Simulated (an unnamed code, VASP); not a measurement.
# One calculation of LiSn2, two programs

```xyz
6
Lattice="4.7722 0.0000 0.0000 0.0000 9.8334 0.0000 0.0000 0.0000 3.1400" Properties=species:S:1:pos:R:3 pbc="T T T"
Li    0.0000    0.0000    1.5700
Li    2.3861    4.9167    1.5700
Sn    4.7482    6.4317    0.0000
Sn    2.4101    1.5150    0.0000
Sn    2.3621    8.3185    0.0000
Sn    0.0240    3.4017    0.0000
```

Change from the starting cell: the structure that the rattled cell fell into.

Alike in both runs: functional PBE; k mesh 4 × 2 × 6; occupations gaussian, width 0.1 eV; no spin polarisation.

The unnamed code relaxed the structure, and its values are those at the end. VASP's run is a single point on that final structure, the one shown.

```csv
,VASP,unnamed code
version,VASP 6.6.1,unnamed code
potentials or method,"VASP PAW PBE potentials, release 64 (Li_sv, Sn_d)","scalar-relativistic, plane waves, PAW"
plane-wave cutoff (eV),520,420
valence electrons in the cell,62,62
```

```csv
,VASP,unnamed code,unnamed code less VASP
gap on the k mesh at the Fermi level (eV),none,none,-
rms of the force components (eV/Å),0.009,0.009,-0.0002
```

A gap of «none» marks a metal or a gap that the smearing closes.

Noted on VASP's run: the cutoff is under 1.25 times that of the potentials, so the pressure is a little rough.

Cost of the runs:

|  | unnamed code | VASP |
| --- | --- | --- |
| wall time | 61 s | not given |
| run on | 1 thread | 1 core |
| processor | Arm Neoverse V2 | Intel Xeon Platinum 8259CL (Skylake/Cascade Lake) |
| launch command | `dft run input.yaml --threads 1 --pin off --max-ram 2048MiB --backend cpu --events-out ev --progress --plain --runs-dir out` | `mpirun -np 1 vasp_std > vasp.out` |

Each run was timed once on a shared host, so it is rough. The unnamed code's time covers its whole relaxation, of 8 steps. The unnamed code was a development build. These times show the scale of the cost.
